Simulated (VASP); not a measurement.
A run of VASP 6.6.1 is set up as follows.

INCAR

```
SYSTEM = GdYF
  PREC = Accurate
  ENCUT = 600
  EDIFF = 1E-7
  ISMEAR = 0
  SIGMA = 0.1
  LREAL = .False.
  LASPH = .True.
  NELM = 150
  ALGO = Normal
  ISIF = 3
  LWAVE = .False.
  LCHARG = .False.
  ISPIN = 2
  MAGMOM = 0 0 7.48 7.48 0 0
  LORBIT = 11
  LMAXMIX = 6
  GGA = PE
  IBRION = 2
  NSW = 100
  EDIFFG = -0.01
  KPAR = 4
```

KPOINTS

```
regular mesh
0
Gamma
  8 8 6
  0 0 0
```

The input POSCAR:

```
GdYF
1.0
    4.4749965205      0.0000000000      0.0000000000
    0.0000000000      4.4749965205      0.0000000000
    0.0000000000      0.0000000000      7.8257637501
Y Gd F
2 2 2
Direct
    0.0000000000      0.0000000000      0.7500000000
    0.0000000000      0.0000000000      0.2500000000
    0.5000000000      0.5000000000      0.0000000000
    0.5000000000      0.5000000000      0.5000000000
    0.5000000000      0.0000000000      0.5000000000
    0.0000000000      0.5000000000      0.0000000000
```

Potentials or basis: VASP PAW PBE potentials, release 64 (Y_sv, Gd, F).

The run is started by

```sh
$ cat potpaw_PBE.64/Y_sv/POTCAR potpaw_PBE.64/Gd/POTCAR potpaw_PBE.64/F/POTCAR > POTCAR
$ mpirun -np 4 vasp_std > vasp.out
```

(1) Predict the relaxed volume.

(2) What does it give for the site moments?

Results:

(1) 25.93 Å³/atom.

(2) Y +0.18; Gd +6.90; F +0.00 μB.

Caveat: semilocal functionals describe open f shells poorly, which spoils levels, moments and volumes.

Run time: the PBE cell relaxation behind this (6 atoms in its input) took 30 min (wall time) on 4 MPI ranks of AMD EPYC 9R45 (Zen 5). The host was shared with other jobs.
